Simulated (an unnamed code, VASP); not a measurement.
**CaO: VASP beside the unnamed code**

File POSCAR:

```
CaO
1.0
    3.8614128569      0.0000000000      0.0000000000
   -1.9307064285      3.3440816286      0.0000000000
    0.0000000000      0.0000000000      4.6273307448
Ca O
2 2
Direct
    0.3333333333      0.6666666667     -0.0625000000
    0.6666666667      0.3333333333      0.4375000000
    0.3333333333      0.6666666667      0.4375000000
    0.6666666667      0.3333333333      0.9375000000
```

The input INCAR.step1:

```
PREC     = Accurate       # precision mode
ENCUT    = 520            # plane-wave cutoff, eV
EDIFF    = 1E-5           # SCF threshold, eV
ISMEAR   = 0              # smearing method
SIGMA    = 0.01           # smearing width, eV
LREAL    = False          # projectors in reciprocal space
LASPH    = True           # aspherical terms in the spheres
NELM     = 80             # most SCF steps
ALGO     = Normal         # electronic algorithm
ISIF     = 2              # what is computed and relaxed
LWAVE    = True           # write WAVECAR
NBANDS   = 24             # bands
GGA      = PE             # functional
KPAR     = 4
```

Contents of INCAR.step2:

```
PREC     = Accurate       # precision mode
ENCUT    = 520            # plane-wave cutoff, eV
EDIFF    = 1E-6           # SCF threshold, eV
ISMEAR   = 0              # smearing method
SIGMA    = 0.01           # smearing width, eV
LREAL    = False          # projectors in reciprocal space
LASPH    = True           # aspherical terms in the spheres
NELM     = 80             # most SCF steps
ALGO     = Normal         # electronic algorithm
ISIF     = 2              # what is computed and relaxed
LWAVE    = False          # write WAVECAR
LCHARG   = True           # write CHGCAR
GGA      = PE             # functional
LHFCALC  = True           # exact exchange
HFSCREEN = 0.2079         # screening, 1/A
PRECFOCK = Normal       
LVHAR    = True         
NBANDS   = 24             # bands
ISTART   = 1            
KPAR     = 4
```

File KPOINTS:

```
Automatic mesh
0
Gamma
  6 6 4
```

Input for the unnamed code:

```yaml
crystal:
  lattice:
    - [3.8614128569, 0.0, 0.0]
    - [-1.9307064285, 3.3440816286, 0.0]
    - [0.0, 0.0, 4.6273307448]
  atoms:
    - { symbol: Ca, position: [0.3333333333, 0.6666666667, -0.0625] }
    - { symbol: Ca, position: [0.6666666667, 0.3333333333, 0.4375] }
    - { symbol: O, position: [0.3333333333, 0.6666666667, 0.4375] }
    - { symbol: O, position: [0.6666666667, 0.3333333333, 0.9375] }
kpoints:
  mp_grid: { grid: [6, 6, 4] }
  band_path:
    path:
      - [0.0, 0.0, 0.0]
      - [0.5, 0.0, 0.0]
      - [0.3333333333, 0.3333333333, 0.0]
      - [0.0, 0.0, 0.5]
      - [0.5, 0.0, 0.5]
      - [0.3333333333, 0.3333333333, 0.5]
    npoints: 1
hamiltonian:
  xc: hse06
scf:
  occupations: { method: fixed }
  n_extra_bands: 5
output:
  forces: true
  stress: true
  eigenvalues: true
  write_density: true
  write_potential: true
  elf: true
  volumetric_format: npy
```

Change from the starting cell: hydrostatic strain -3.0%.

Alike in both runs: task single point; functional HSE06; k mesh 6 × 6 × 4; no spin polarisation.

|  | VASP | unnamed code |
| --- | --- | --- |
| version | VASP 6.6.1 | unnamed code |
| potentials or method | VASP PAW PBE potentials, release 64 (Ca_sv, O) | plane waves, PAW |
| plane-wave cutoff (eV) | 520 | 420 |
| occupations | gaussian, width 0.01 eV | fixed |
| valence electrons in the cell | 32 | 32 |

```tsv
	VASP	unnamed code	unnamed code less VASP
gap on the k mesh at the Fermi level (eV)	4.92	4.94	+0.027
pressure (GPa)	11.4	10.5	-0.92
traceless stress, the component that is largest in VASP (GPa)	0.86	0.81	-0.051
```

The unnamed code's warnings: stress exchange threshold loose, stress scf threshold loose.

Run times:

- unnamed code: 14 s of wall time on 4 threads of an Intel Xeon 6975P-C (Granite Rapids), started by `dft run input.yaml --threads 4 --pin off --max-ram 4608MiB --backend cpu --events-out ev --progress --plain --runs-dir out`.

Each time is that of a single run on a shared host, so it is rough. A run may also have computed things that aren't shown. The unnamed code was a development build. These times show the scale of the cost.
